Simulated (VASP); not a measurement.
Wanted: the native input for a VASP 6.6.1 run.

```
Task                   : electric field gradients
Functional             : LDA
Potentials or basis    : VASP PAW LDA potentials, release 64 (Hf_pv)
Cutoff                 : 400 eV
k mesh                 : 13 × 13 × 13
Occupations            : fermi-dirac, width 0.03 eV
Spin                   : no spin polarisation
Dipole correction      : no
Further INCAR settings : ALGO = Normal; EDIFF = 1e-08; NBANDS = 11
```

The structure of Hf lies in POSCAR:

```
Hf
1.0
   -0.0444000000      2.1978000000      2.1978000000
    2.1978000000     -0.0444000000      2.1978000000
    2.1978000000      2.1978000000     -0.0444000000
Hf
1
Direct
    0.0000000000      0.0000000000      0.0000000000
```

This cell differs from its parent crystal: equal xy, yz and zx shear strains of -2 %.

The input as run:

INCAR

```
SYSTEM = Hf
ALGO     = Normal         ! electronic algorithm
EDIFF    = 1E-8           ! SCF threshold, eV
ENCUT    = 400            ! plane-wave cutoff, eV
GGA      = CA             ! functional
GGA_COMPAT= .FALSE.      
ISIF     = 2              ! what is computed and relaxed
ISMEAR   = -1             ! smearing method
LASPH    = .TRUE.         ! aspherical terms in the spheres
LCHARG   = .FALSE.        ! write CHGCAR
LEFG     = .TRUE.       
LREAL    = .FALSE.        ! projectors in reciprocal space
LWAVE    = .FALSE.        ! write WAVECAR
NBANDS   = 11             ! bands
NELM     = 120            ! most SCF steps
PREC     = Accurate       ! precision mode
SIGMA    = 0.03           ! smearing width, eV
```

KPOINTS

```
k-points
0
G
  13 13 13
  0 0 0
```

Potentials or basis: VASP PAW LDA potentials, release 64 (Hf_pv).

Command:

```bash
$ cat potpaw_LDA.64/Hf_pv/POTCAR > POTCAR
$ mpirun -np 1 vasp_std > vasp.out
```

Results of the run:

```yaml
Pressure: -5.5 GPa
Band_gap_on_the_k_mesh: zero (bands 5 and 6 overlap by 1.86 eV)
Largest_electric_field_gradient_by_atom: Hf +41.3 V/Å²
```

Caveat: the cell differs from its parent crystal (equal xy, yz and zx shear strains of -2 %); the cell stands under tension; without QUAD_EFG the Cq values of the log hold for a quadrupole moment of 1 mb, not for the nuclei; spin-orbit coupling is left out, which moves the levels of the heavy elements.

Run time: 16 s on 1 thread of Intel Xeon 8481C, on a shared host, peak memory 0.15 GiB.
